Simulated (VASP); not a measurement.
# FeCo (Pm-3m) in VASP: a series of runs, part 2 of 3

VASP 6.6.1. Earlier steps stand in the parts before.

## 3. Single point, PBEsol (12.95 Å³/atom)

This run uses another cell than the first one, of 12.95 Å³/atom.

Input file INCAR:

```
ALGO = Normal
EDIFF = 1E-6
ENCUT = 600
GGA = PS
GGA_COMPAT = False
ISIF = 2
ISMEAR = 0
LASPH = True
LCHARG = True
LELF = True
LREAL = False
LVHAR = True
LWAVE = False
NBANDS = 16
NELM = 120
PREC = Accurate
SIGMA = 0.15
```

Input file KPOINTS:

```
k-points
0
Gamma
  18 18 18
```

Input file POSCAR:

```
FeCo
1.0
    2.9588454226      0.0000000000      0.0000000000
    0.0000000000      2.9588454226      0.0000000000
    0.0000000000      0.0000000000      2.9588454226
Fe Co
1 1
Direct
    0.5000000000      0.5000000000      0.5000000000
    0.0000000000      0.0000000000      0.0000000000
```

Potentials or basis: VASP PAW PBE potentials, release 64 (Fe, Co).

On the command line:

```
cat potpaw_PBE.64/Fe/POTCAR potpaw_PBE.64/Co/POTCAR > POTCAR
mpirun -np 1 vasp_std > vasp.out
```

OUTCAR:

```text
EDIFF = 1E-6
   ENCUT = 600
   GGA = PS
   ISIF = 2
   ISMEAR = 0
   LASPH = True
   LREAL = False
   NELM = 120
   PREC = Accurate

 ion  position               nearest neighbor table
   1  0.500  0.500  0.500-   2 2.56   2 2.56   2 2.56   2 2.56   2 2.56   2 2.56   2 2.56   2 2.56

   2  0.000  0.000  0.000-   1 2.56   1 2.56   1 2.56   1 2.56   1 2.56   1 2.56   1 2.56   1 2.56

  LATTYP: Found a simple cubic cell.
 ALAT       =     2.9588454226

  Lattice vectors:

 A1 = (   2.9588454226,   0.0000000000,   0.0000000000)
 A2 = (   0.0000000000,   2.9588454226,   0.0000000000)
 A3 = (   0.0000000000,   0.0000000000,   2.9588454226)

Analysis of symmetry for initial positions (statically):
=====================================================================
 Subroutine PRICEL returns:
 Original cell was already a primitive cell.

 Routine SETGRP: Setting up the symmetry group for a
 simple cubic supercell.

 Subroutine GETGRP returns: Found 48 space group operations
 (whereof 48 operations were pure point group operations)
 out of a pool of 48 trial point group operations.

The static configuration has the point symmetry O_h .

Analysis of symmetry for dynamics (positions and initial velocities):
=====================================================================
 Subroutine PRICEL returns:
 Original cell was already a primitive cell.

 Routine SETGRP: Setting up the symmetry group for a
 simple cubic supercell.

 Subroutine GETGRP returns: Found 48 space group operations
 (whereof 48 operations were pure point group operations)
 out of a pool of 48 trial point group operations.

The dynamic configuration has the point symmetry O_h .

 Subroutine INISYM returns: Found 48 space group operations
 (whereof 48 operations are pure point group operations),
 and found     1 'primitive' translations

----------------------------------------------------------------------------------------

                                     Primitive cell

  volume of cell :      25.9040

  direct lattice vectors                    reciprocal lattice vectors
     2.958845423  0.000000000  0.000000000     0.337969666  0.000000000  0.000000000
     0.000000000  2.958845423  0.000000000     0.000000000  0.337969666  0.000000000
     0.000000000  0.000000000  2.958845423     0.000000000  0.000000000  0.337969666

  length of vectors
     2.958845423  2.958845423  2.958845423     0.337969666  0.337969666  0.337969666

  position of ions in fractional coordinates (direct lattice)
     0.500000000  0.500000000  0.500000000
     0.000000000  0.000000000  0.000000000

  ion indices of the primitive-cell ions
   primitive index   ion index
                 1           1
                 2           2

----------------------------------------------------------------------------------------

 KPOINTS: k-points

Automatic generation of k-mesh.
 Grid dimensions read from file:
 generate k-points for:   18   18   18

 Generating k-lattice:

  Cartesian coordinates                     Fractional coordinates (reciprocal lattice)
     0.018776093  0.000000000  0.000000000     0.055555556  0.000000000  0.000000000
     0.000000000  0.018776093  0.000000000     0.000000000  0.055555556  0.000000000
     0.000000000  0.000000000  0.018776093     0.000000000  0.000000000  0.055555556

  Length of vectors
     0.018776093  0.018776093  0.018776093

  Shift w.r.t. Gamma in fractional coordinates (k-lattice)
     0.000000000  0.000000000  0.000000000

 Subroutine IBZKPT returns following result:
 ===========================================

 Found    220 irreducible k-points:

 Following reciprocal coordinates:
            Coordinates               Weight
  0.000000  0.000000  0.000000      1.000000
  0.055556  0.000000  0.000000      6.000000
  0.111111  0.000000  0.000000      6.000000
  0.166667  0.000000  0.000000      6.000000
  0.222222  0.000000  0.000000      6.000000
  0.277778  0.000000  0.000000      6.000000
[... 16 lines left out ...]
  0.277778  0.111111  0.000000     24.000000
  0.333333  0.111111  0.000000     24.000000
 [... further k-points ...]
   k-points           NKPTS =    220   k-points in BZ     NKDIM =    220   number of bands    NBANDS=     16
   number of dos      NEDOS =    301   number of ions     NIONS =      2
   total plane-waves  NPLWV =  13824
   dimension x,y,z NGX =    24 NGY =   24 NGZ =   24
   dimension x,y,z NGXF=    48 NGYF=   48 NGZF=   48
   ions per type =               1   1
   NGX,Y,Z   is equivalent  to a cutoff of  13.48, 13.48, 13.48 a.u.
   NGXF,Y,Z  is equivalent  to a cutoff of  26.97, 26.97, 26.97 a.u.
 SYSTEM =  unknown system
   PREC   = accura    normal or accurate (medium, high low for compatibility)
   ISTART =      0    job   : 0-new  1-cont  2-samecut
   ICHARG =      2    charge: 1-file 2-atom 10-const
   ISPIN  =      1    spin polarized calculation?
   LNONCOLLINEAR =      F non collinear calculations
   LSORBIT =      F    spin-orbit coupling
   LASPH  =      T    aspherical Exc in radial PAW
   ENCUT  =  600.0 eV  44.10 Ry    6.64 a.u.   5.91  5.91  5.91*2*pi/ulx,y,z
   NELM   =    120;   NELMIN=  2; NELMDL= -5     # of ELM steps
   EDIFF  = 0.1E-05   stopping-criterion for ELM
   LREAL  =      F    real-space projection
   EDIFFG = 0.1E-04   stopping-criterion for IOM
   NSW    =      0    number of steps for IOM
   IBRION =     -1    ionic relax: 0-MD 1-quasi-New 2-CG
   NFREE  =      0    steps in history (QN), initial steepest desc. (CG)
   ISIF   =      2    stress and relaxation
   ISYM   =      2    0-nonsym 1-usesym 2-fastsym
   POTIM  = 0.5000    time-step for ionic-motion
   TEBEG  =    0.0;   TEEND  =   0.0 temperature during run
   PSTRESS=    0.0 pullay stress
   NELECT =      17.0000    total number of electrons
   NUPDOWN=      -1.0000    fix difference up-down
   EMIN   =  10.00;   EMAX   =-10.00  energy-range for DOS
   EFERMI =   0.00;   METHOD = LEGACY
   ISMEAR =     0;   SIGMA  =   0.15  broadening in eV -4-tet -1-fermi 0-gaus
   EFERMI_NEDOS =   21; number of points for ismear=-14 and -15
   IALGO  =     38    algorithm
   IMIX   =      4    mixing-type and parameters
     AMIX     =   0.40;   BMIX     =  1.00
     AMIX_MAG =   1.60;   BMIX_MAG =  1.00
  volume/ion in A,a.u.               =      12.95        87.40
  Fermi-wavevector in a.u.,A,eV,Ry     =   1.422664  2.688444 27.537804  2.023971
  Thomas-Fermi vector in A             =   2.543343
   LORBIT       =      0    0 simple, 1 ext, 2 COOP (PROOUT), +10 PAW based schemes
   GGA     = PS    functional components
   LHFCALC =     F    Hartree Fock is set to
   AEXX    =    0.0000 exact exchange contribution
   IVDW    =     0    specifies the selected vdW correction
   LEPSILON=     F    determine dielectric tensor
   LRPA    =     F    only Hartree local field effects (RPA)
 non-spin polarized calculation
 Gauss-broadening in eV      SIGMA  =   0.15
  energy-cutoff  :      600.00
  volume of cell :       25.90
 maximum number of plane-waves:       912
 NGX is ok and might be reduce to    24
   NGX = 11   NGY = 11   NGZ = 11

 number of electron      17.0000005 magnetization

 Free energy of the ion-electron system (eV)
  ---------------------------------------------------
  ext. energy  EPLUGINS =         0.00000000
  ---------------------------------------------------
  free energy    TOTEN  =       -14.95738075 eV

  energy without entropy =      -14.85108443  energy(sigma->0) =      -14.90423259

 E-fermi :   5.9676     XC(G=0): -12.5848

 val. band max:        5.9671973454   @ k =   0.4444   0.3333   0.2778
 cond. band min:       5.9690602219   @ k =   0.4444   0.4444   0.1111
 fundamental gap:      0.0018628765
 Fermi energy:         5.9675792182

 k-point     1 :       0.0000    0.0000    0.0000
  band No.  band energies     occupation
      1      -1.7152      2.00000
      2       2.6970      2.00000
      3       2.6970      2.00000
      4       4.6179      2.00000
      5       4.6179      2.00000
      6       4.6179      2.00000
[... 8 lines left out ...]
     15      20.5225      0.00000
     16      20.5225      0.00000
[... 419 lines left out ...]
 k-point    24 :       0.3333    0.1111    0.0000
  band No.  band energies     occupation
      1       0.4080      2.00000
      2       3.0434      2.00000
      3       3.5099      2.00000
      4       4.4414      2.00000
      5       4.5405      2.00000
      6       5.1219      2.00000
[... 8 lines left out ...]
     15      21.8360      0.00000
     16      22.0323      0.00000

 [... further k-points ...]
[... 5 lines left out ...]
  --------------------------------------------------------------------------------------
  -------------------------------------------------------------------------------------
  Total       -6.3539586     -6.3539586     -6.3539586      0.0000000     -0.0000000     -0.0000000
  in kB     -392.9959985   -392.9959985   -392.9959985      0.0000000     -0.0000000     -0.0000000
  external PRESSURE =    -392.9959985 kB  Pullay stress =       0.0000000 kB

 VOLUME and BASIS-vectors are now :
 -----------------------------------------------------------------------------
  energy-cutoff  :      600.00
  volume of cell :       25.90
      direct lattice vectors                 reciprocal lattice vectors
     2.958845423  0.000000000  0.000000000     0.337969666  0.000000000  0.000000000
     0.000000000  2.958845423  0.000000000     0.000000000  0.337969666  0.000000000
     0.000000000  0.000000000  2.958845423     0.000000000  0.000000000  0.337969666

 POSITION                                       TOTAL-FORCE (eV/Angst)
 -----------------------------------------------------------------------------------
      1.47942      1.47942      1.47942         0.000000      0.000000      0.000000
      0.00000      0.00000      0.00000         0.000000      0.000000      0.000000
 -----------------------------------------------------------------------------------
    total drift:                                0.000000      0.000000     -0.000000

  FREE ENERGIE OF THE ION-ELECTRON SYSTEM (eV)
  ---------------------------------------------------
  free  energy   TOTEN  =       -14.9573807482 eV

  energy  without entropy=      -14.8510844302  energy(sigma->0) =      -14.90423259
```

OSZICAR:

```text
N       E                     dE             d eps       ncg     rms          rms(c)
DAV:   1     0.807299610833E+02    0.80730E+02   -0.77044E+03  7112   0.139E+03
DAV:   2    -0.157820292620E+02   -0.96512E+02   -0.87621E+02  7088   0.239E+02
DAV:   3    -0.181463989381E+02   -0.23644E+01   -0.22384E+01  8312   0.521E+01
DAV:   4    -0.181819874449E+02   -0.35589E-01   -0.35545E-01 10192   0.492E+00
DAV:   5    -0.181822745164E+02   -0.28707E-03   -0.28703E-03  8424   0.433E-01    0.146E+01
DAV:   6    -0.197401104631E+02   -0.15578E+01   -0.22140E+01  7344   0.987E+01    0.317E+01
DAV:   7    -0.198749611361E+02   -0.13485E+00   -0.11517E+01  8936   0.110E+02    0.248E+01
DAV:   8    -0.150499147499E+02    0.48250E+01   -0.32467E+00  9040   0.529E+01    0.493E+00
DAV:   9    -0.149708079437E+02    0.79107E-01   -0.37584E-01  9912   0.102E+01    0.179E+00
DAV:  10    -0.149627909812E+02    0.80170E-02   -0.36370E-02  9736   0.368E+00    0.125E+00
DAV:  11    -0.149579954338E+02    0.47955E-02   -0.56972E-03 10392   0.175E+00    0.495E-01
DAV:  12    -0.149574181680E+02    0.57727E-03   -0.97058E-04 11200   0.680E-01    0.102E-01
DAV:  13    -0.149573883798E+02    0.29788E-04   -0.43720E-05  9712   0.817E-02    0.566E-02
DAV:  14    -0.149573885946E+02   -0.21474E-06   -0.23858E-05 10400   0.137E-01    0.496E-02
DAV:  15    -0.149573814553E+02    0.71392E-05   -0.42739E-06  4296   0.543E-02    0.153E-02
DAV:  16    -0.149573807482E+02    0.70718E-06   -0.61674E-07  4384   0.157E-02
   1 F= -.14957381E+02 E0= -.14904233E+02  d E =-.106296E+00
```

stdout:

```text
POSCAR found type information on POSCAR FeCo
 POSCAR found :  2 types and       2 ions
 scaLAPACK will be used
 -----------------------------------------------------------------------------
|                                                                             |
|                                                                             |
|     You enforced a specific xc type in the INCAR file but a different       |
|     I HOPE YOU KNOW WHAT YOU ARE DOING!                                     |
|                                                                             |
 -----------------------------------------------------------------------------

 LDA part: xc-table for (Slater+PW92), standard interpolation
 POSCAR, INCAR and KPOINTS ok, starting setup
 FFT: planning ... GRIDC
 FFT: planning ... GRID_SOFT
 FFT: planning ... GRID
 WAVECAR not read
 entering main loop
```

Wall time 61 s (1 thread of Intel Xeon 8259CL, shared host); peak memory 0.24 GiB.

Results:

```
Free energy            : -14.9574 eV
Pressure               : -39.3 GPa
Band gap on the k mesh : zero (an odd number of electrons rules out a gap without spin polarisation)
```

Caveat: the cell stands under tension; the PAW data sets were made with another functional, which shifts forces and pressure a little; the run has no spin polarisation.

## 4. Single point, PBEsol, collinear spin, ferromagnetic start (9.00 Å³/atom)

This run uses another cell than the first one, of 9.00 Å³/atom.

Input file INCAR:

```
PREC = Accurate
ENCUT = 600
EDIFF = 1E-6
ISMEAR = 0
SIGMA = 0.15
LREAL = F
LASPH = T
NELM = 200
ALGO = Normal
ISIF = 2
LWAVE = F
LCHARG = F
ISPIN = 2
MAGMOM = 2.25 1.65
LORBIT = 11
NUPDOWN = 3.9
LMAXMIX = 4
GGA = PS
NBANDS = 20
GGA_COMPAT = F
```

Input file KPOINTS:

```
Automatic mesh
0
Gamma
  18 18 18
```

Input file POSCAR:

```
FeCo
1.0
    2.6208384551      0.0000000000      0.0000000000
    0.0000000000      2.6208384551      0.0000000000
    0.0000000000      0.0000000000      2.6208384551
Fe Co
1 1
Direct
    0.5000000000      0.5000000000      0.5000000000
    0.0000000000      0.0000000000      0.0000000000
```

Potentials or basis: VASP PAW PBE potentials, release 64 (Fe, Co).

On the command line:

```
cat potpaw_PBE.64/Fe/POTCAR potpaw_PBE.64/Co/POTCAR > POTCAR
mpirun -np 1 vasp_std > vasp.out
```

OUTCAR:

```text
PREC = Accurate
   ENCUT = 600
   EDIFF = 1E-6
   ISMEAR = 0
   LREAL = F
   LASPH = T
   NELM = 200
   ISIF = 2
   ISPIN = 2
   LORBIT = 11
   NUPDOWN = 3.9
   GGA = PS

 ion  position               nearest neighbor table
   1  0.500  0.500  0.500-   2 2.27   2 2.27   2 2.27   2 2.27   2 2.27   2 2.27   2 2.27   2 2.27

   2  0.000  0.000  0.000-   1 2.27   1 2.27   1 2.27   1 2.27   1 2.27   1 2.27   1 2.27   1 2.27

  LATTYP: Found a simple cubic cell.
 ALAT       =     2.6208384551

  Lattice vectors:

 A1 = (   2.6208384551,   0.0000000000,   0.0000000000)
 A2 = (   0.0000000000,   2.6208384551,   0.0000000000)
 A3 = (   0.0000000000,   0.0000000000,   2.6208384551)

Analysis of symmetry for initial positions (statically):
=====================================================================
 Subroutine PRICEL returns:
 Original cell was already a primitive cell.

 Routine SETGRP: Setting up the symmetry group for a
 simple cubic supercell.

 Subroutine GETGRP returns: Found 48 space group operations
[... 742 lines left out ...]

 spin component 2

 k-point     1 :       0.0000    0.0000    0.0000
  band No.  band energies     occupation
      1       0.8982      1.00000
      2       5.8792      1.00000
      3       5.8792      1.00000
      4       9.3369      1.00000
      5       9.3369      1.00000
      6       9.3369      1.00000
[... 541 lines left out ...]
     19      35.8210      0.00000
     20      40.0068      0.00000

 [... further k-points ...]
[... 5 lines left out ...]
  --------------------------------------------------------------------------------------
  -------------------------------------------------------------------------------------
  Total        7.3712741      7.3712741      7.3712741     -0.0000000      0.0000000     -0.0000000
  in kB      656.0431186    656.0431186    656.0431186     -0.0000000      0.0000000     -0.0000000
  external PRESSURE =     656.0431186 kB  Pullay stress =       0.0000000 kB

 VOLUME and BASIS-vectors are now :
 -----------------------------------------------------------------------------
  energy-cutoff  :      600.00
  volume of cell :       18.00
      direct lattice vectors                 reciprocal lattice vectors
     2.620838455  0.000000000  0.000000000     0.381557283  0.000000000  0.000000000
     0.000000000  2.620838455  0.000000000     0.000000000  0.381557283  0.000000000
     0.000000000  0.000000000  2.620838455     0.000000000  0.000000000  0.381557283

 POSITION                                       TOTAL-FORCE (eV/Angst)
 -----------------------------------------------------------------------------------
      1.31042      1.31042      1.31042         0.000000      0.000000      0.000000
      0.00000      0.00000      0.00000         0.000000      0.000000      0.000000
 -----------------------------------------------------------------------------------
    total drift:                                0.000000      0.000000     -0.000000

  FREE ENERGIE OF THE ION-ELECTRON SYSTEM (eV)
  ---------------------------------------------------
  free  energy   TOTEN  =       -16.0269325508 eV

  energy  without entropy=      -15.9995888565  energy(sigma->0) =      -16.01326070

 total charge

# of ion       s       p       d       tot
------------------------------------------
    1        0.587   0.766   6.445   7.798
    2        0.600   0.751   7.432   8.783
--------------------------------------------------
tot          1.187   1.517  13.877  16.581

 magnetization (x)

# of ion       s       p       d       tot
------------------------------------------
    1       -0.008  -0.038   2.326   2.280
    2       -0.006  -0.042   1.603   1.554
--------------------------------------------------
tot         -0.015  -0.081   3.929   3.834
```

OSZICAR:

```text
N       E                     dE             d eps       ncg     rms          rms(c)
DAV:   1     0.901924419342E+02    0.90192E+02   -0.77683E+03 19172   0.125E+03
DAV:   2    -0.128769550653E+02   -0.10307E+03   -0.93884E+02 17940   0.232E+02
DAV:   3    -0.179554903257E+02   -0.50785E+01   -0.49140E+01 19684   0.610E+01
DAV:   4    -0.180250162049E+02   -0.69526E-01   -0.69447E-01 20564   0.629E+00
DAV:   5    -0.180273035959E+02   -0.22874E-02   -0.22871E-02 21300   0.107E+00    0.224E+01
DAV:   6    -0.163125130620E+02    0.17148E+01   -0.54638E+00 20128   0.498E+01    0.838E+00
DAV:   7    -0.175674528263E+02   -0.12549E+01   -0.76649E+00 22632   0.594E+01    0.181E+01
DAV:   8    -0.160531676625E+02    0.15143E+01   -0.47513E+00 22560   0.414E+01    0.411E+00
DAV:   9    -0.160364202062E+02    0.16747E-01   -0.51408E-02 24452   0.230E+00    0.199E+00
DAV:  10    -0.160273089389E+02    0.91113E-02   -0.19662E-03 28004   0.529E-01    0.417E-01
DAV:  11    -0.160268780184E+02    0.43092E-03   -0.88376E-04 25372   0.552E-01    0.728E-02
DAV:  12    -0.160269265630E+02   -0.48545E-04   -0.77783E-05 24768   0.130E-01    0.365E-02
DAV:  13    -0.160269320702E+02   -0.55072E-05   -0.29087E-06 19236   0.197E-02    0.143E-02
DAV:  14    -0.160269325508E+02   -0.48059E-06   -0.80027E-07 11048   0.117E-02
   1 F= -.16026933E+02 E0= -.16013261E+02  d E =-.273437E-01  mag=     3.9000
```

It took 1.9 min on 1 thread of Intel Xeon 8259CL, shared host; peak memory 0.28 GiB.

What came out:

| Quantity | Value |
| --- | --- |
| Free energy | -16.0269 eV |
| Pressure | 65.6 GPa |
| Net moment | 3.90 μB per cell |
| Site moments | Fe +2.28; Co +1.55 μB |
| Valence electrons inside the program's atomic spheres | Fe 7.80; Co 8.78 |

Caveat: the cell stands under pressure; the PAW data sets were made with another functional, which shifts forces and pressure a little; the total moment is fixed, so each spin has its own Fermi level and the state may be an excited one.

[end of part 2 of 3]
